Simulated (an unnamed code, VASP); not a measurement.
## Two plane-wave programs on BeGa

```
Ga Be
1.0
     2.82147    0.00000    0.00000
     0.00000    2.82147    0.00000
     0.00000    0.00000    2.82147
Ga Be
1 1
Direct
  0.50000 0.50000 0.50000
  0.00000 0.00000 0.00000
```

Alike in both runs: task single point; functional r2SCAN; k mesh 6 × 6 × 6; occupations tetrahedron; no spin polarisation.

|  | VASP | unnamed code |
| --- | --- | --- |
| version | VASP 6.6.1 | unnamed code |
| potentials or method | VASP PAW PBE potentials, release 64 (Ga_d, Be) | PAW plane waves |
| plane-wave cutoff (eV) | 660 | 500 |
| valence electrons in the cell | 15 | 15 |

VASP gave:

```
gap on the k mesh at the Fermi level (eV) : none
pressure (GPa)                            : 13.4
```

Problem. Estimate the unnamed code's values.

Solution. gap on the k mesh at the Fermi level (eV): none; pressure (GPa): 13.6.

VASP's potentials were made for PBE, not for r2SCAN. A gap of «none» marks a metal or a gap that the smearing closes. The functional is the same, so the differences come from potentials, cutoffs and numerics. The unnamed code's warnings: band table not solved further, tetrahedron derivatives may miss energy slope.

The k mesh is coarse, so the values compare programs but aren't converged.

How long it took:

- unnamed code: 1.6 s of wall time on 1 thread of an Arm Neoverse V2, started by `dft run input.yaml --threads 1 --pin off --max-ram 2560MiB --backend cpu --events-out ev --progress --plain --runs-dir out`.

Each time is that of a single run on a host shared with other jobs, which can slow it. A run may also have computed things that aren't shown. The unnamed code was a development build. These times show the scale of the cost.
